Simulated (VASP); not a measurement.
# FeO (Fm-3m) in VASP: further runs, part 2 of 2

VASP 6.6.1. The steps go on from the part before.

### Step 4. Single point, PBEsol+U, collinear spin, ferromagnetic start (9.79 Å³/atom)

This run uses another cell than the first one, of 9.79 Å³/atom.

INCAR

```
SYSTEM = FeO
PREC = Accurate
ENCUT = 600
EDIFF = 1E-6
ISMEAR = 0
SIGMA = 0.05
LREAL = .FALSE.
LASPH = .TRUE.
NELM = 200
ALGO = Normal
ISIF = 2
LWAVE = .FALSE.
LCHARG = .TRUE.
ISPIN = 2
MAGMOM = 3.81 0.24
LORBIT = 11
LMAXMIX = 4
LDAU = .TRUE.
LDAUTYPE = 2
LDAUL = 2 -1
LDAUU = 4 0
LDAUJ = 0 0
LDAUPRINT = 1
GGA = PS
LELF = .TRUE.
LVHAR = .TRUE.
NBANDS = 18
GGA_COMPAT = .FALSE.
```

KPOINTS

```
regular mesh
0
G
  10 10 10
  0 0 0
```

POSCAR

```
FeO
1.0
    0.0000000000      2.1394956539      2.1394956539
    2.1394956539      0.0000000000      2.1394956539
    2.1394956539      2.1394956539      0.0000000000
Fe O
1 1
Direct
    0.0000000000      0.0000000000      0.0000000000
    0.5000000000      0.5000000000      0.5000000000
```

Potentials or basis: VASP PAW PBE potentials, release 64 (Fe, O).

Started as:

```bash
$ cat potpaw_PBE.64/Fe/POTCAR potpaw_PBE.64/O/POTCAR > POTCAR
$ mpirun -np 1 vasp_std > vasp.out
```

OUTCAR:

```text
SYSTEM = FeO
   PREC = Accurate
   ENCUT = 600
   EDIFF = 1E-6
   ISMEAR = 0
   LREAL = .FALSE.
   LASPH = .TRUE.
   NELM = 200
   ISIF = 2
   ISPIN = 2
   LORBIT = 11
   GGA = PS

 ion  position               nearest neighbor table
   1  0.000  0.000  0.000-   2 2.14   2 2.14   2 2.14   2 2.14   2 2.14   2 2.14
   2  0.500  0.500  0.500-   1 2.14   1 2.14   1 2.14   1 2.14   1 2.14   1 2.14

  LATTYP: Found a face centered cubic cell.
 ALAT       =     4.2789913078

  Lattice vectors:

 A1 = (   0.0000000000,   2.1394956539,   2.1394956539)
 A2 = (   2.1394956539,   0.0000000000,   2.1394956539)
 A3 = (   2.1394956539,   2.1394956539,   0.0000000000)

Analysis of symmetry for initial positions (statically):
=====================================================================
 Subroutine PRICEL returns:
 Original cell was already a primitive cell.

 Routine SETGRP: Setting up the symmetry group for a
 face centered cubic supercell.

 Subroutine GETGRP returns: Found 48 space group operations
 (whereof 48 operations were pure point group operations)
 out of a pool of 48 trial point group operations.

The static configuration has the point symmetry O_h .

Analysis of symmetry for dynamics (positions and initial velocities):
=====================================================================
 Subroutine PRICEL returns:
 Original cell was already a primitive cell.

 Routine SETGRP: Setting up the symmetry group for a
 face centered cubic supercell.

 Subroutine GETGRP returns: Found 48 space group operations
 (whereof 48 operations were pure point group operations)
 out of a pool of 48 trial point group operations.

The dynamic configuration has the point symmetry O_h .

Analysis of structural, dynamic, and magnetic symmetry:
=====================================================================
 Subroutine PRICEL returns:
 Original cell was already a primitive cell.

 Routine SETGRP: Setting up the symmetry group for a
 face centered cubic supercell.

 Subroutine GETGRP returns: Found 48 space group operations
 (whereof 48 operations were pure point group operations)
 out of a pool of 48 trial point group operations.

The overall configuration has the point symmetry O_h .

 Subroutine INISYM returns: Found 48 space group operations
 (whereof 48 operations are pure point group operations),
 and found     1 'primitive' translations

----------------------------------------------------------------------------------------

                                     Primitive cell

  volume of cell :      19.5868

  direct lattice vectors                    reciprocal lattice vectors
     0.000000000  2.139495654  2.139495654    -0.233699937  0.233699937  0.233699937
[... 114 lines left out ...]
   J (eV)           for each species LDAUJ =   0.0  0.0
   GGA     = PS    functional components
   LHFCALC =     F    Hartree Fock is set to
   AEXX    =    0.0000 exact exchange contribution
   IVDW    =     0    specifies the selected vdW correction
   LEPSILON=     F    determine dielectric tensor
   LRPA    =     F    only Hartree local field effects (RPA)
 spin polarized calculation
 Gauss-broadening in eV      SIGMA  =   0.05
  energy-cutoff  :      600.00
  volume of cell :       19.59
 maximum number of plane-waves:       666
   NGX = 13   NGY = 13   NGZ = 13

atom =   1  type =  1  l = 2

 onsite density matrix

spin component  1

  0.9679 -0.0000 -0.0000  0.0000 -0.0000
 -0.0000  0.9679  0.0000 -0.0000 -0.0000
 -0.0000  0.0000  1.0189  0.0000  0.0000
  0.0000 -0.0000  0.0000  0.9679 -0.0000
 -0.0000 -0.0000  0.0000 -0.0000  1.0189

spin component  2

  0.3138  0.0000  0.0000 -0.0000 -0.0000
  0.0000  0.3138 -0.0000 -0.0000  0.0000
  0.0000 -0.0000  0.1175 -0.0000 -0.0000
 -0.0000 -0.0000 -0.0000  0.3138  0.0000
 -0.0000  0.0000 -0.0000  0.0000  0.1175

 occupancies and eigenvectors

  o =  0.1175  v =  0.0000  0.0000  0.0000  0.0000  0.0000  0.0000 -0.0000  0.0091 -0.0000  1.0000      0.0000  0.0000  0.0000  0.0000  0.0000  0.0000  0.0000  0.0000  0.0000  0.0000
  o =  0.1175  v =  0.0000  0.0000  0.0000  0.0000  0.0000  0.0000  0.0000  1.0000  0.0000 -0.0091      0.0000  0.0000  0.0000  0.0000  0.0000  0.0000  0.0000  0.0000  0.0000  0.0000
  o =  0.3138  v =  0.0000  0.0000  0.0000  0.0000  0.0000  0.0000 -0.9458 -0.0000 -0.3246 -0.0000      0.0000  0.0000  0.0000  0.0000  0.0000  0.0000  0.0000  0.0000  0.0000  0.0000
  o =  0.3138  v =  0.0000  0.0000  0.0000  0.0000  0.0000  0.0000 -0.3246 -0.0000  0.9458  0.0000      0.0000  0.0000  0.0000  0.0000  0.0000  0.0000  0.0000  0.0000  0.0000  0.0000
  o =  0.3138  v =  0.0000  0.0000  0.0000  0.0000  0.0000  1.0000  0.0000  0.0000  0.0000  0.0000      0.0000  0.0000  0.0000  0.0000  0.0000  0.0000  0.0000  0.0000  0.0000  0.0000
  o =  0.9679  v =  1.0000  0.0000  0.0000  0.0000  0.0000  0.0000  0.0000  0.0000  0.0000  0.0000      0.0000  0.0000  0.0000  0.0000  0.0000  0.0000  0.0000  0.0000  0.0000  0.0000
  o =  0.9679  v =  0.0000 -0.6645  0.0000 -0.7473  0.0000  0.0000  0.0000  0.0000  0.0000  0.0000      0.0000  0.0000  0.0000  0.0000  0.0000  0.0000  0.0000  0.0000  0.0000  0.0000
  o =  0.9679  v =  0.0000 -0.7473  0.0000  0.6645  0.0000  0.0000  0.0000  0.0000  0.0000  0.0000      0.0000  0.0000  0.0000  0.0000  0.0000  0.0000  0.0000  0.0000  0.0000  0.0000
  o =  1.0189  v =  0.0000  0.0000  0.9999  0.0000 -0.0160  0.0000  0.0000  0.0000  0.0000  0.0000      0.0000  0.0000  0.0000  0.0000  0.0000  0.0000  0.0000  0.0000  0.0000  0.0000
  o =  1.0189  v =  0.0000 -0.0000 -0.0160 -0.0000 -0.9999  0.0000  0.0000  0.0000  0.0000  0.0000      0.0000  0.0000  0.0000  0.0000  0.0000  0.0000  0.0000  0.0000  0.0000  0.0000

 number of electron      13.9999997 magnetization       4.0019694

 Free energy of the ion-electron system (eV)
  ---------------------------------------------------
  ext. energy  EPLUGINS =         0.00000000
  ---------------------------------------------------
  free energy    TOTEN  =       -13.87789329 eV

  energy without entropy =      -13.87618607  energy(sigma->0) =      -13.87703968

 E-fermi :   6.8373     XC(G=0): -12.5237

 val. band max:        6.8184767693   @ k =  -0.3000   0.1000   0.0000
 cond. band min:       6.8429913015   @ k =  -0.3000   0.1000   0.0000
 fundamental gap:      0.0245145322
 Fermi energy:         6.8373125010

 spin component 1

 k-point     1 :       0.0000    0.0000    0.0000
  band No.  band energies     occupation
      1     -14.3590      1.00000
      2       0.3453      1.00000
      3       0.3453      1.00000
      4       0.3977      1.00000
      5       0.3977      1.00000
      6       0.3978      1.00000
[... 1001 lines left out ...]
     17      35.6066      0.00000
     18      36.7500      0.00000

 [... further k-points ...]

------------------------ aborting loop because EDIFF is reached ----------------------------------------

  FORCE on cell =-STRESS in cart. coord.  units (eV):
  Direction    XX          YY          ZZ          XY          YZ          ZX
  --------------------------------------------------------------------------------------
  -------------------------------------------------------------------------------------
  Total       -0.6021297     -0.6021297     -0.6021297      0.0000000      0.0000000     -0.0000000
  in kB      -49.2534254    -49.2534254    -49.2534254      0.0000000      0.0000000     -0.0000000
  external PRESSURE =     -49.2534254 kB  Pullay stress =       0.0000000 kB

 VOLUME and BASIS-vectors are now :
 -----------------------------------------------------------------------------
  energy-cutoff  :      600.00
  volume of cell :       19.59
      direct lattice vectors                 reciprocal lattice vectors
     0.000000000  2.139495654  2.139495654    -0.233699937  0.233699937  0.233699937
     2.139495654  0.000000000  2.139495654     0.233699937 -0.233699937  0.233699937
     2.139495654  2.139495654  0.000000000     0.233699937  0.233699937 -0.233699937

 POSITION                                       TOTAL-FORCE (eV/Angst)
 -----------------------------------------------------------------------------------
      0.00000      0.00000      0.00000         0.000000      0.000000      0.000000
      2.13950      2.13950      2.13950         0.000000      0.000000      0.000000
 -----------------------------------------------------------------------------------
    total drift:                                0.000000     -0.000000      0.000000

  FREE ENERGIE OF THE ION-ELECTRON SYSTEM (eV)
  ---------------------------------------------------
  free  energy   TOTEN  =       -13.8778932930 eV

  energy  without entropy=      -13.8761860705  energy(sigma->0) =      -13.87703968

 total charge

# of ion       s       p       d       tot
------------------------------------------
    1        0.304   0.388   6.094   6.786
    2        1.544   3.451   0.000   4.994
--------------------------------------------------
tot          1.848   3.839   6.094  11.780

 magnetization (x)

# of ion       s       p       d       tot
------------------------------------------
    1        0.025   0.020   3.761   3.806
    2        0.023   0.189   0.000   0.211
--------------------------------------------------
tot          0.048   0.209   3.761   4.018
```

Wall time 33 s (1 thread of Intel Xeon 8481C, shared host); peak memory 0.17 GiB.

Results:

```yaml
Free_energy: -13.8779 eV
Pressure: -4.9 GPa
Band_gap_on_the_k_mesh: zero (filled and empty bands overlap)
Net_moment: 4.00 μB per cell
Site_moments: Fe +3.81; O +0.21 μB
Valence_electrons_inside_the_program's_atomic_spheres: Fe 6.79; O 4.99
```

Eigenvalues of the final occupation matrices:
```tsv
site	spin	trace	eigenvalues
site 1 d	1	4.94	0.97 0.97 0.97 1.02 1.02
site 1 d	2	1.18	0.12 0.12 0.31 0.31 0.31
```

Caveat: the cell stands under tension; the PAW data sets were made with another functional, which shifts forces and pressure a little; a cell with one magnetic atom can't hold antiferromagnetic order, which such compounds often take.

### Step 5. Overview

```tsv
level	cell	gap on the mesh (eV)	pressure (GPa)	moment (μB)
RPBE+D4+U	a = 3.098 Å, angles 60.0°, 2 atoms	none	-11.4	4.00
RPBE+D4+U	a = 3.077 Å, angles 60.0°, 2 atoms	none	-8.5	4.00
PBEsol+U	a = 3.026 Å, angles 60.0°, 2 atoms	none	-4.9	4.00
```

Alike in all rows: task single point; potentials or basis VASP PAW PBE potentials, release 64 (Fe, O); spin collinear, ferromagnetic start; Fe d U = 4.0 eV; k mesh 10 × 10 × 10; cutoff (eV) 600; smearing gaussian 0.05 eV.

Caveats: the cell stands under tension; the PAW data sets were made with another functional, which shifts forces and pressure a little; a cell with one magnetic atom can't hold antiferromagnetic order, which such compounds often take.

Total energies depend on the potentials used, so only differences within one code and one set of settings carry meaning.

The gap in the log of VASP goes by the Fermi energy; the results here count the filled bands.